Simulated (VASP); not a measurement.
# Ga (Cmce) in VASP: a series of runs

Runs on Ga. Level: r2SCAN. Tasks: single point.

All numbers are computed with VASP 6.6.1; they aren't measurements. Logs are shortened: lines on timing, memory, paths and dates and some standing lists are left out, and cuts for length are marked.

## (1) The cell of the first run

It takes space group Cmce (No. 64, orthorhombic). Conventional cell: a = 4.522 Å, b = 7.686 Å, c = 4.594 Å, α = 90.00°, β = 90.00°, γ = 90.00°. Within 3.3 Å of Ga (site symmetry m) lie 7 Ga at 2.52 to 2.80 Å.

## (2) Single point, r2SCAN (19.96 Å³/atom)

POSCAR reads:

```
Ga
1.0
    2.2612201520     -3.8431450789      0.0000000000
    2.2612201520      3.8431450789      0.0000000000
    0.0000000000      0.0000000000      4.5943142089
Ga
4
Direct
    0.8442341898      0.1557658102      0.0855794265
    0.6557658102      0.3442341898      0.5855794265
    0.1557658102      0.8442341898      0.9144205735
    0.3442341898      0.6557658102      0.4144205735
```

INCAR.step1 reads:

```
SYSTEM = Ga
PREC = Accurate
ENCUT = 520
ISMEAR = -1
SIGMA = 0.1
LREAL = .FALSE.
LASPH = .TRUE.
NELM = 80
NBANDS = 34
GGA = PE
ALGO = Normal
EDIFF = 1E-4
LWAVE = .TRUE.
LCHARG = .FALSE.
```

INCAR.step2 reads:

```
SYSTEM = Ga
PREC = Accurate
ENCUT = 520
EDIFF = 1E-6
ISMEAR = -1
SIGMA = 0.1
LREAL = .FALSE.
LASPH = .TRUE.
NELM = 80
ALGO = Normal
ISIF = 2
LWAVE = .FALSE.
LCHARG = .FALSE.
METAGGA = R2SCAN
LMIXTAU = .TRUE.
NBANDS = 34
ISTART = 1
```

KPOINTS reads:

```
Automatic mesh
0
G
  11 11 9
  0 0 0
```

Potentials or basis: VASP PAW PBE potentials, release 64 (Ga_d).

On the command line:

```
$ cat potpaw_PBE.64/Ga_d/POTCAR > POTCAR
$ cp INCAR.step1 INCAR
$ mpirun -np 1 vasp_std > vasp.out
$ cp INCAR.step2 INCAR
$ mpirun -np 1 vasp_std > vasp.out
```

OUTCAR:

```text
SYSTEM = Ga
   PREC = Accurate
   ENCUT = 520
   EDIFF = 1E-6
   ISMEAR = -1
   LREAL = .FALSE.
   LASPH = .TRUE.
   NELM = 80
   ISIF = 2
   METAGGA = R2SCAN
   ISTART = 1

 ion  position               nearest neighbor table
   1  0.844  0.156  0.086-   3 2.52   2 2.72   2 2.72   4 2.72   4 2.72   3 2.80   3 2.80
   2  0.656  0.344  0.586-   4 2.52   1 2.72   1 2.72   3 2.72   3 2.72   4 2.80   4 2.80
   3  0.156  0.844  0.914-   1 2.52   4 2.72   4 2.72   2 2.72   2 2.72   1 2.80   1 2.80
   4  0.344  0.656  0.414-   2 2.52   3 2.72   3 2.72   1 2.72   1 2.72   2 2.80   2 2.80

  LATTYP: Found a base centered orthorhombic cell.
 ALAT       =     4.5224403040
 B/A-ratio  =     1.6995890805
 C/A-ratio  =     1.0158927261

  Lattice vectors:

 A1 = (   2.2612201520,  -3.8431450789,   0.0000000000)
 A2 = (   2.2612201520,   3.8431450789,   0.0000000000)
 A3 = (   0.0000000000,   0.0000000000,   4.5943142089)

Analysis of symmetry for initial positions (statically):
=====================================================================
 Subroutine PRICEL returns:
 Original cell was already a primitive cell.

 Routine SETGRP: Setting up the symmetry group for a
 base centered orthorhombic supercell.

 Subroutine GETGRP returns: Found  8 space group operations
 (whereof  4 operations were pure point group operations)
 out of a pool of  8 trial point group operations.

The static configuration has the point symmetry C_2h.
 The point group associated with its full space group is D_2h.

Analysis of symmetry for dynamics (positions and initial velocities):
=====================================================================
 Subroutine PRICEL returns:
 Original cell was already a primitive cell.

 Routine SETGRP: Setting up the symmetry group for a
 base centered orthorhombic supercell.

 Subroutine GETGRP returns: Found  8 space group operations
 (whereof  4 operations were pure point group operations)
 out of a pool of  8 trial point group operations.

The dynamic configuration has the point symmetry C_2h.
 The point group associated with its full space group is D_2h.

 Subroutine INISYM returns: Found  8 space group operations
 (whereof  4 operations are pure point group operations),
 and found     1 'primitive' translations

----------------------------------------------------------------------------------------

                                     Primitive cell

  volume of cell :      79.8510

  direct lattice vectors                    reciprocal lattice vectors
     2.261220152 -3.843145079  0.000000000     0.221119558 -0.130101776  0.000000000
     2.261220152  3.843145079  0.000000000     0.221119558  0.130101776  0.000000000
     0.000000000  0.000000000  4.594314209     0.000000000  0.000000000  0.217660342

  length of vectors
     4.459022390  4.459022390  4.594314209     0.256554733  0.256554733  0.217660342

  position of ions in fractional coordinates (direct lattice)
     0.844234190  0.155765810  0.085579426
     0.655765810  0.344234190  0.585579426
     0.155765810  0.844234190  0.914420574
     0.344234190  0.655765810  0.414420574

  ion indices of the primitive-cell ions
   primitive index   ion index
                 1           1
                 2           2
                 3           3
                 4           4

----------------------------------------------------------------------------------------

 KPOINTS: Automatic mesh

Automatic generation of k-mesh.
 Grid dimensions read from file:
 generate k-points for:   11   11    9

 Generating k-lattice:

  Cartesian coordinates                     Fractional coordinates (reciprocal lattice)
     0.020101778 -0.011827434  0.000000000     0.090909091  0.000000000  0.000000000
     0.020101778  0.011827434  0.000000000     0.000000000  0.090909091  0.000000000
     0.000000000  0.000000000  0.024184482     0.000000000  0.000000000  0.111111111

  Length of vectors
     0.023323158  0.023323158  0.024184482

  Shift w.r.t. Gamma in fractional coordinates (k-lattice)
     0.000000000  0.000000000  0.000000000

 Subroutine IBZKPT returns following result:
 ===========================================

 Found    180 irreducible k-points:

 Following reciprocal coordinates:
            Coordinates               Weight
  0.000000  0.000000  0.000000      1.000000
  0.090909  0.000000  0.000000      4.000000
  0.181818  0.000000  0.000000      4.000000
  0.272727  0.000000  0.000000      4.000000
  0.363636 -0.000000  0.000000      4.000000
  0.454545  0.000000  0.000000      4.000000
[... 16 lines left out ...]
 -0.272727  0.181818  0.000000      4.000000
 -0.181818  0.181818  0.000000      2.000000
 [... further k-points ...]
   k-points           NKPTS =    180   k-points in BZ     NKDIM =    180   number of bands    NBANDS=     34
   number of dos      NEDOS =    301   number of ions     NIONS =      4
   total plane-waves  NPLWV =  46656
[... 27 lines left out ...]
   NUPDOWN=      -1.0000    fix difference up-down
   EMIN   =  10.00;   EMAX   =-10.00  energy-range for DOS
   EFERMI =   0.00;   METHOD = LEGACY
   ISMEAR =    -1;   SIGMA  =   0.10  broadening in eV -4-tet -1-fermi 0-gaus
   EFERMI_NEDOS =   21; number of points for ismear=-14 and -15
   IALGO  =     38    algorithm
   IMIX   =      4    mixing-type and parameters
     AMIX     =   0.40;   BMIX     =  1.00
     AMIX_MAG =   1.60;   BMIX_MAG =  1.00
  volume/ion in A,a.u.               =      19.96       134.72
  Fermi-wavevector in a.u.,A,eV,Ry     =   1.419000  2.681522 27.396175  2.013562
  Thomas-Fermi vector in A             =   2.540067
   LORBIT       =      0    0 simple, 1 ext, 2 COOP (PROOUT), +10 PAW based schemes
   METAGGA = R2SCAN    functional components
   LHFCALC =     F    Hartree Fock is set to
   AEXX    =    0.0000 exact exchange contribution
   IVDW    =     0    specifies the selected vdW correction
   LEPSILON=     F    determine dielectric tensor
   LRPA    =     F    only Hartree local field effects (RPA)
 non-spin polarized calculation
  energy-cutoff  :      520.00
  volume of cell :       79.85
 maximum number of plane-waves:      2168
 NGX is ok and might be reduce to    36

 number of electron      52.0000000 magnetization

 Free energy of the ion-electron system (eV)
  ---------------------------------------------------
  ext. energy  EPLUGINS =         0.00000000
  ---------------------------------------------------
  free energy    TOTEN  =       -45.76038388 eV

  energy without entropy =      -45.73486279  energy(sigma->0) =      -45.74762334

 E-fermi :   4.7494     XC(G=0): -11.5473

 val. band max:        4.7406487093   @ k =  -0.2727   0.2727   0.4444
 cond. band min:       4.7617938034   @ k =  -0.4545   0.3636   0.2222
 fundamental gap:      0.0211450941
 Fermi energy:         4.7493851233

 k-point     1 :       0.0000    0.0000    0.0000
  band No.  band energies     occupation
      1     -10.8971      2.00000
      2     -10.8859      2.00000
      3     -10.8522      2.00000
      4     -10.8424      2.00000
      5     -10.8277      2.00000
      6     -10.8006      2.00000
[... 26 lines left out ...]
     33      11.7499      0.00000
     34      12.3661      0.00000

 k-point     2 :       0.0909    0.0000    0.0000
  band No.  band energies     occupation
      1     -10.8990      2.00000
      2     -10.8824      2.00000
      3     -10.8551      2.00000
      4     -10.8453      2.00000
      5     -10.8204      2.00000
      6     -10.7989      2.00000
[... 26 lines left out ...]
     33      11.9629      0.00000
     34      12.3625      0.00000

 k-point     3 :       0.1818    0.0000    0.0000
  band No.  band energies     occupation
      1     -10.9016      2.00000
      2     -10.8731      2.00000
      3     -10.8634      2.00000
      4     -10.8516      2.00000
      5     -10.8061      2.00000
      6     -10.7897      2.00000
[... 26 lines left out ...]
     33      11.3937      0.00000
     34      12.2953      0.00000
[... 704 lines left out ...]
 k-point    23 :      -0.2727    0.1818    0.0000
  band No.  band energies     occupation
      1     -10.9107      2.00000
      2     -10.8950      2.00000
      3     -10.8471      2.00000
      4     -10.8390      2.00000
      5     -10.8299      2.00000
      6     -10.8064      2.00000
[... 26 lines left out ...]
     33      10.4594      0.00000
     34      11.7146      0.00000

 k-point    24 :      -0.1818    0.1818    0.0000
  band No.  band energies     occupation
      1     -10.9085      2.00000
      2     -10.8860      2.00000
      3     -10.8552      2.00000
      4     -10.8379      2.00000
      5     -10.8266      2.00000
      6     -10.8099      2.00000
[... 26 lines left out ...]
     33      10.6511      0.00000
     34      11.0594      0.00000

 [... further k-points ...]

------------------------ aborting loop because EDIFF is reached ----------------------------------------

  FORCE on cell =-STRESS in cart. coord.  units (eV):
  Direction    XX          YY          ZZ          XY          YZ          ZX
  --------------------------------------------------------------------------------------
  -------------------------------------------------------------------------------------
  Total       -0.8920210     -1.0567246     -1.1392696      0.0000000      0.0000000      0.0000000
  in kB      -17.8980353    -21.2027456    -22.8589768      0.0000000      0.0000000      0.0000000
  external PRESSURE =     -20.6532525 kB  Pullay stress =       0.0000000 kB

 VOLUME and BASIS-vectors are now :
 -----------------------------------------------------------------------------
  energy-cutoff  :      520.00
  volume of cell :       79.85
      direct lattice vectors                 reciprocal lattice vectors
     2.261220152 -3.843145079  0.000000000     0.221119558 -0.130101776  0.000000000
     2.261220152  3.843145079  0.000000000     0.221119558  0.130101776  0.000000000
     0.000000000  0.000000000  4.594314209     0.000000000  0.000000000  0.217660342

 POSITION                                       TOTAL-FORCE (eV/Angst)
 -----------------------------------------------------------------------------------
      2.26122     -2.64588      0.39318         0.000000      0.035912     -0.000974
      2.26122     -1.19726      2.69034         0.000000     -0.035912     -0.000974
      2.26122      2.64588      4.20114         0.000000     -0.035912      0.000974
      2.26122      1.19726      1.90398         0.000000      0.035912      0.000974
 -----------------------------------------------------------------------------------
    total drift:                                0.000000      0.000000     -0.000000

  FREE ENERGIE OF THE ION-ELECTRON SYSTEM (eV)
  ---------------------------------------------------
  free  energy   TOTEN  =       -45.7603838837 eV

  energy  without entropy=      -45.7348627901  energy(sigma->0) =      -45.74762334
```

Run time: 9.2 min. Hardware: 1 thread of Intel Xeon 6975P-C (Granite Rapids), shared host; peak memory 0.45 GiB.

What came out:

* Free energy: -45.7604 eV
* Pressure: -2.1 GPa
* Largest force: 0.036 eV/Å
* Band gap on the k mesh: zero (bands 26 and 27 overlap by 1.18 eV)

Forces on the atoms (eV/Å):
```
Ga   0.000  0.036 -0.001
Ga   0.000 -0.036 -0.001
Ga   0.000 -0.036  0.001
Ga   0.000  0.036  0.001
```

Caveat: the PAW data sets were made with another functional, which shifts forces and pressure a little.

## (3) Single point, r2SCAN

This run uses another cell than the first one, of 19.19 Å³/atom.

POSCAR reads:

```
Ga
1.0
    2.2318501700     -3.7932285796      0.0000000000
    2.2318501700      3.7932285796      0.0000000000
    0.0000000000      0.0000000000      4.5346411306
Ga
4
Direct
    0.8442341977      0.1557658023      0.0855794111
    0.6557658023      0.3442341977      0.5855794111
    0.1557658023      0.8442341977      0.9144205889
    0.3442341977      0.6557658023      0.4144205889
```

INCAR.step1 reads:

```
PREC = Accurate ; ENCUT = 520
ISMEAR = -1 ; SIGMA = 0.1
LREAL = F ; LASPH = T
NELM = 60 ; NBANDS = 34
GGA = PE ; ALGO = Normal
EDIFF = 1E-4 ; LWAVE = T
LCHARG = F
```

INCAR.step2 reads:

```
PREC = Accurate ; ENCUT = 520
EDIFF = 1E-6 ; ISMEAR = -1
SIGMA = 0.1 ; LREAL = F
LASPH = T ; NELM = 60
ALGO = Normal ; ISIF = 2
LWAVE = F ; LCHARG = F
METAGGA = R2SCAN ; LMIXTAU = T
NBANDS = 34 ; ISTART = 1
```

KPOINTS reads:

```
Automatic mesh
0
Gamma
  9 9 8
```

Potentials or basis: VASP PAW PBE potentials, release 64 (Ga_d).

On the command line:

```
$ cat potpaw_PBE.64/Ga_d/POTCAR > POTCAR
$ cp INCAR.step1 INCAR
$ mpirun -np 1 vasp_std > vasp.out
$ cp INCAR.step2 INCAR
$ mpirun -np 1 vasp_std > vasp.out
```

Run time: 10 min. Hardware: 1 thread of Intel Xeon Platinum 8488C (Sapphire Rapids), shared host; peak memory 0.37 GiB.

The run converged. Its results:

- Free energy: -45.7743 eV
- Pressure: 0.2 GPa
- Largest force: 0.004 eV/Å
- Band gap on the k mesh: zero (bands 26 and 27 overlap by 1.26 eV)

Forces on the atoms (eV/Å):
```
Ga   0.000 -0.003  0.002
Ga   0.000  0.003  0.002
Ga   0.000  0.003 -0.002
Ga   0.000 -0.003 -0.002
```

Stress tensor (GPa, compression positive):
```
0.24 0.00 0.00
0.00 0.14 0.00
0.00 0.00 0.08
```

Levels at points of the mesh, in eV from the Fermi level:
```csv
k point,band 24,band 25,band 26,band 27,band 28,band 29
"(0.00, 0.00, 0.00)",-1.87,-1.50,-0.81,1.00,1.18,1.29
"(0.00, 0.00, 0.50)",-0.08,0.02,0.02,0.21,0.21,2.21
```

Caveat: the PAW data sets were made with another functional, which shifts forces and pressure a little.

## (4) Single point, r2SCAN

This run uses another cell than the first one, of 19.19 Å³/atom.

POSCAR reads:

```
Ga
1.0
    2.2318503322     -3.7932284539      0.0000000000
    2.2318503322      3.7932284539      0.0000000000
    0.0000000000      0.0000000000      4.5346410363
Ga
4
Direct
    0.8442341898      0.1557658102      0.0855794265
    0.6557658102      0.3442341898      0.5855794265
    0.1557658102      0.8442341898      0.9144205735
    0.3442341898      0.6557658102      0.4144205735
```

INCAR.step1 reads:

```
  PREC = Accurate
  ENCUT = 520
  ISMEAR = -1
  SIGMA = 0.1
  LREAL = False
  LASPH = True
  NELM = 60
  NBANDS = 34
  GGA = PE
  ALGO = Normal
  EDIFF = 1E-4
  LWAVE = True
  LCHARG = False
```

INCAR.step2 reads:

```
  PREC = Accurate
  ENCUT = 520
  EDIFF = 1E-6
  ISMEAR = -1
  SIGMA = 0.1
  LREAL = False
  LASPH = True
  NELM = 60
  ALGO = Normal
  ISIF = 2
  LWAVE = False
  LCHARG = False
  METAGGA = R2SCAN
  LMIXTAU = True
  NBANDS = 34
  ISTART = 1
```

KPOINTS reads:

```
Automatic mesh
0
Gamma
  8 8 7
```

On the command line:

```
$ cat potpaw_PBE.64/Ga_d/POTCAR > POTCAR
$ cp INCAR.step1 INCAR
$ mpirun -np 1 vasp_std > vasp.out
$ cp INCAR.step2 INCAR
$ mpirun -np 1 vasp_std > vasp.out
```

Wall time 6.2 min (1 thread of Intel Xeon 8481C, shared host); peak memory 0.31 GiB.

Results (log left out):

```yaml
Free_energy: -45.7758 eV
Pressure: 0.1 GPa
Largest_force: 0.011 eV/Å
Band_gap_on_the_k_mesh: zero (bands 26 and 27 overlap by 1.05 eV)
```

Forces on the atoms (eV/Å):
```
Ga   0.000 -0.006  0.008
Ga   0.000  0.006  0.008
Ga   0.000  0.006 -0.008
Ga   0.000 -0.006 -0.008
```

Stress tensor (GPa, compression positive):
```
0.18 0.00 0.00
0.00 0.18 0.00
0.00 0.00 0.08
```

Levels at points of the mesh, in eV from the Fermi level:
```
           k point  band 24  band 25  band 26  band 27  band 28  band 29
(0.00, 0.00, 0.00)    -1.91    -1.54    -0.84     0.96     1.15     1.25
(0.50, 0.00, 0.00)    -3.61    -1.65    -1.65     0.83     0.83     4.41
(0.50, 0.50, 0.00)    -3.54    -1.91    -1.78     1.10     1.20     3.69
```

Caveat: the PAW data sets were made with another functional, which shifts forces and pressure a little.

## (5) Single point, r2SCAN

This run uses another cell than the first one, of 19.19 Å³/atom.

POSCAR reads:

```
Ga
1.0
    2.2318503351     -3.7932284531      0.0000000000
    2.2318503351      3.7932284531      0.0000000000
    0.0000000000      0.0000000000      4.5346410380
Ga
4
Direct
    0.8442341898      0.1557658102      0.0855794274
    0.6557658102      0.3442341898      0.5855794274
    0.1557658102      0.8442341898      0.9144205726
    0.3442341898      0.6557658102      0.4144205726
```

INCAR.step1 reads:

```
ALGO = Normal ; EDIFF = 1E-5
ENCUT = 550 ; GGA = PE
GGA_COMPAT = False ; ISMEAR = -1
LASPH = True ; LCHARG = False
LREAL = False ; LWAVE = True
NBANDS = 34 ; NELM = 120
PREC = Accurate ; SIGMA = 0.1
```

INCAR.step2 reads:

```
ALGO = Normal ; EDIFF = 1E-6
ENCUT = 550 ; GGA_COMPAT = False
ISIF = 2 ; ISMEAR = -1
ISTART = 1 ; LASPH = True
LCHARG = False ; LMIXTAU = True
LREAL = False ; LWAVE = False
METAGGA = R2SCAN ; NBANDS = 34
NELM = 120 ; PREC = Accurate
SIGMA = 0.1
```

KPOINTS reads:

```
k-points
0
Gamma
  4 4 4
```

On the command line:

```
$ cat potpaw_PBE.64/Ga_d/POTCAR > POTCAR
$ cp INCAR.step1 INCAR
$ mpirun -np 1 vasp_std > vasp.out
$ cp INCAR.step2 INCAR
$ mpirun -np 1 vasp_std > vasp.out
```

Run time: 3.3 min. Hardware: 1 thread of Intel Xeon (Emerald Rapids), shared host; peak memory 0.23 GiB.

It converged, with:

```
Free energy            : -45.8599 eV
Pressure               : -0.1 GPa
Largest force          : 0.114 eV/Å
Band gap on the k mesh : zero (bands 26 and 27 overlap by 1.08 eV)
```

Forces in eV/Å, atoms in the order of the input:
```
Ga   0.000  0.111  0.027
Ga   0.000 -0.111  0.027
Ga   0.000 -0.111 -0.027
Ga   0.000  0.111 -0.027
```

Stress tensor (GPa, compression positive):
```
 1.78  0.00  0.00
 0.00  0.00  0.00
 0.00  0.00 -1.98
```

Levels at points of the mesh, in eV from the Fermi level:
```csv
k point,band 24,band 25,band 26,band 27,band 28,band 29
"(0.00, 0.00, 0.00)",-1.90,-1.53,-0.85,0.95,1.14,1.24
"(0.50, 0.00, 0.00)",-3.62,-1.65,-1.65,0.83,0.83,4.40
"(0.50, 0.50, 0.00)",-3.53,-1.91,-1.77,1.09,1.19,3.69
"(0.00, 0.00, 0.50)",-0.10,-0.03,-0.03,0.18,0.18,2.17
"(0.50, 0.00, 0.50)",-6.65,-1.70,-1.70,0.70,0.70,7.68
"(0.50, 0.50, 0.50)",-5.65,-1.42,-1.42,-0.85,-0.85,6.99
```

Caveat: the k points lie up to 0.41 Å⁻¹ apart, too coarse for converged energies and pressures of a metal; the PAW data sets were made with another functional, which shifts forces and pressure a little.

## (6) Overview

```tsv
cell	k mesh	cutoff (eV)	gap on the mesh (eV)	pressure (GPa)	largest force (eV/Å)
a = 4.459, b = 4.459, c = 4.594 Å, angles 90.0, 90.0, 119.1°, 4 atoms	11 × 11 × 9	520	none	-2.1	0.04
a = 4.401, b = 4.401, c = 4.535 Å, angles 90.0, 90.0, 119.1°, 4 atoms	9 × 9 × 8	520	none	0.2	-
a = 4.401, b = 4.401, c = 4.535 Å, angles 90.0, 90.0, 119.1°, 4 atoms	8 × 8 × 7	520	none	0.1	0.01
a = 4.401, b = 4.401, c = 4.535 Å, angles 90.0, 90.0, 119.1°, 4 atoms	4 × 4 × 4	550	none	-0.1	0.11
```

Alike in all rows: task single point; level r2SCAN; potentials or basis VASP PAW PBE potentials, release 64 (Ga_d); no spin polarisation; smearing fermi-dirac 0.1 eV.

Caveats: some runs use coarse meshes; the PAW data sets were made with another functional, which shifts forces and pressure a little.

Absolute energies hang on the potentials; compare differences alone.

The gap in the log of VASP goes by the Fermi energy; the results here count the filled bands.